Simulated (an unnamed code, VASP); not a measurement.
## CaSc2 in VASP and in the unnamed code

```xyz
3
Lattice="5.5108 0.0000 0.0000 -2.7554 4.7725 0.0000 0.0000 0.0000 3.3172" Properties=species:S:1:pos:R:3 pbc="T T T"
Ca    0.0000    0.0000    0.0000
Sc    0.0000    3.1817    1.6586
Sc    2.7554    1.5908    1.6586
```

Change from the starting cell: species swapped into the NdGa2 type (P6/mmm, No. 191).

Alike in both runs: functional PBE; k mesh 6 × 6 × 4; occupations gaussian, width 0.1 eV; no spin polarisation.

The unnamed code relaxed the structure, and its values are those at the end. VASP's run is a single point on that final structure, the one shown.

|  | VASP | unnamed code |
| --- | --- | --- |
| version | VASP 6.6.1 | unnamed code |
| potentials or method | VASP PAW PBE potentials, release 64 (Ca_sv, Sc_sv) | scalar-relativistic, plane waves, PAW |
| plane-wave cutoff (eV) | 520 | 420 |
| valence electrons in the cell | 32 | 32 |

```tsv
	VASP	unnamed code	unnamed code less VASP
gap on the k mesh at the Fermi level (eV)	none	none	-
pressure (GPa)	0.1	0.1	-0.02
```

A gap of «none» marks a metal or a gap that the smearing closes. The functional is the same, so the differences come from potentials, cutoffs and numerics.

The k mesh is coarse, so the values compare programs but aren't converged.

How long it took:

|  | VASP | unnamed code |
| --- | --- | --- |
| wall time | not given | 43 s |
| run on | 1 core | 1 thread |
| processor | Intel Xeon 8259CL | Arm Neoverse N1 |
| launch command | `mpirun -np 1 vasp_std > vasp.out` | `dft run input.yaml --threads 1 --pin off --max-ram 2048MiB --backend cpu --events-out ev --progress --plain --runs-dir out` |

Each run was timed once on a host shared with other jobs, which can slow it. The unnamed code's time covers its whole relaxation, of 12 steps. The unnamed code was a development build.
